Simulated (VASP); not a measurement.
Set up this calculation in VASP 6.6.1, as the native input.

```
Task                   : single point
Functional             : PBEsol
Potentials or basis    : VASP PAW PBE potentials, release 64 (C, H)
Cutoff                 : 520 eV
k mesh                 : 1 × 1 × 1
Occupations            : gaussian, width 0.005 eV
Spin                   : no spin polarisation
Dipole correction      : no
Further INCAR settings : ALGO = Normal; EDIFF = 1e-06; NBANDS = 17; NELMDL = -8
```

The structure of C2H6 lies in POSCAR:

```
H3C
1.0
   13.0840340850      0.0000000000      0.0000000000
    0.0000000000     13.5840340850      0.0000000000
    0.0000000000      0.0000000000     14.0840340850
C H
2 6
Direct
    0.5593326700      0.5133833000      0.5063818900
    0.4449241100      0.4961193500      0.4927053900
    0.5750977100      0.5520009700      0.5733316800
    0.6017809900      0.4436349700      0.5079718900
    0.5913683400      0.5581417700      0.4486433500
    0.4128707200      0.4514238700      0.5504837500
    0.4291657900      0.4574443200      0.4257960500
    0.4024888900      0.5658810000      0.4910565100
```

One way to write it, as run:

INCAR

```
SYSTEM = H3C
ALGO = Normal
EDIFF = 1E-6
ENCUT = 520
GGA = PS
GGA_COMPAT = .FALSE.
ISIF = 2
ISMEAR = 0
LASPH = .TRUE.
LCHARG = .FALSE.
LREAL = .FALSE.
LWAVE = .FALSE.
NBANDS = 17
NELM = 120
NELMDL = -8
PREC = Accurate
SIGMA = 0.005
```

KPOINTS

```
k-points
0
G
  1 1 1
  0 0 0
```

Potentials or basis: VASP PAW PBE potentials, release 64 (C, H).

Command:

```sh
$ cat potpaw_PBE.64/C/POTCAR potpaw_PBE.64/H/POTCAR > POTCAR
$ mpirun -np 1 vasp_gam > vasp.out
```

It gave:

```json
{
 "Largest force": "0.265 eV/Å",
 "Gap between the frontier levels": "7.55 eV"
}
```

Caveat: the PAW data sets were made with another functional, which shifts forces and pressure a little.

It took 9.8 min on 1 thread of Intel(R) Xeon(R) Processor (Emerald Rapids), with other jobs on the host, peak memory 1.6 GiB.
